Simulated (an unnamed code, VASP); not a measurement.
## Si2W in VASP and in the unnamed code

```xyz
9
Lattice="4.6169 0.0000 0.0000 -2.3084 3.9983 0.0000 0.0000 0.0000 6.6532" Properties=species:S:1:pos:R:3 pbc="T T T"
Si    2.3084    2.6862    3.3266
Si   -1.1721    3.3422    5.5444
Si    1.1721    3.3422    1.1089
Si    0.0000    1.3121    3.3266
Si    3.4805    0.6561    5.5444
Si    1.1363    0.6561    1.1089
W    -1.1542    1.9992    1.1089
W     1.1542    1.9992    5.5444
W     2.3084    0.0000    3.3266
```

Alike in both runs: functional LDA; k mesh 9 × 9 × 6; occupations gaussian, width 0.1 eV; no spin polarisation.

The unnamed code relaxed the structure, and its values are those at the end. VASP's run is a single point on that final structure, the one shown.

```csv
,VASP,unnamed code
version,VASP 6.6.1,unnamed code
potentials or method,"VASP PAW LDA potentials, release 64 (Si, W_sv), cutoff 500 eV","scalar-relativistic, plane waves, PAW"
valence electrons in the cell,66,66
```

VASP gave:

* gap on the k mesh at the Fermi level (eV): 0.12
* least direct gap on the mesh (eV): 0.62
* pressure (GPa): -8.5
* rms of the force components (eV/Å): 0.003

Task: Which values does the unnamed code return?

Result: gap on the k mesh at the Fermi level (eV): 0.12; least direct gap on the mesh (eV): 0.62; pressure (GPa): -9.2; rms of the force components (eV/Å): 0.000.

LDA's correlation is that of Perdew and Zunger in VASP and of Perdew and Wang (1992) in the unnamed code. The unnamed code's warnings: stress scf threshold loose.

Neither program's run includes spin-orbit coupling.

How long it took:

- unnamed code: 6.7 s of wall time on 8 threads of an Intel Xeon 6975P-C (Granite Rapids), started by `dft run input.yaml --threads 8 --pin off --max-ram 24576MiB --backend cpu --events-out ev --progress --plain --runs-dir out`.

Each time is that of a single run on a host shared with other jobs, which can slow it. The unnamed code's time covers its whole relaxation, of 3 steps. The unnamed code was a development build. These times show the scale of the cost.
